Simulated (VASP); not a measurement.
**SF: single point with PBEsol**

Crystal: SF.

```
CELL_PARAMETERS angstrom
0.00000 2.40616 2.40616
2.40616 0.00000 2.40616
2.40616 2.40616 0.00000
ATOMIC_POSITIONS crystal
S 0.50000 0.50000 0.50000
F 0.00000 0.00000 0.00000
```

| Quantity | Value |
| --- | --- |
| Program | VASP 6.6.1 |
| Task | single point |
| Functional | PBEsol |
| Potentials or basis | VASP PAW PBE potentials, release 64 (S, F) |
| Cutoff | 600 eV |
| k mesh | 12 × 12 × 12 |
| Occupations | gaussian, width 0.0136 eV |
| Spin | no spin polarisation |

```json
{
 "Pressure": "3.8 GPa",
 "Band gap on the k mesh": "zero (an odd number of electrons rules out a gap without spin polarisation)"
}
```

Levels at points of the mesh, in eV from the Fermi level:
| k point | band 4 | band 5 | band 6 | band 7 | band 8 | band 9 |
| --- | --- | --- | --- | --- | --- | --- |
| (0.00, 0.00, 0.00) | -5.18 | -5.18 | 1.05 | 1.05 | 1.05 | 10.07 |
| (0.50, 0.00, 0.00) | -5.07 | -3.92 | -3.13 | -0.47 | -0.47 | 8.78 |
| (0.50, 0.50, 0.00) | -6.11 | -6.11 | 0.26 | 0.80 | 0.80 | 6.03 |

Wall time 34 s on 1 thread of Intel Xeon 8481C, with other jobs on the host, peak memory 0.17 GiB.

Caveat: the cell stands under pressure; the PAW data sets were made with another functional, which shifts forces and pressure a little; an odd number of electrons without spin polarisation forces a metal; a magnetic or distorted state may lie lower.
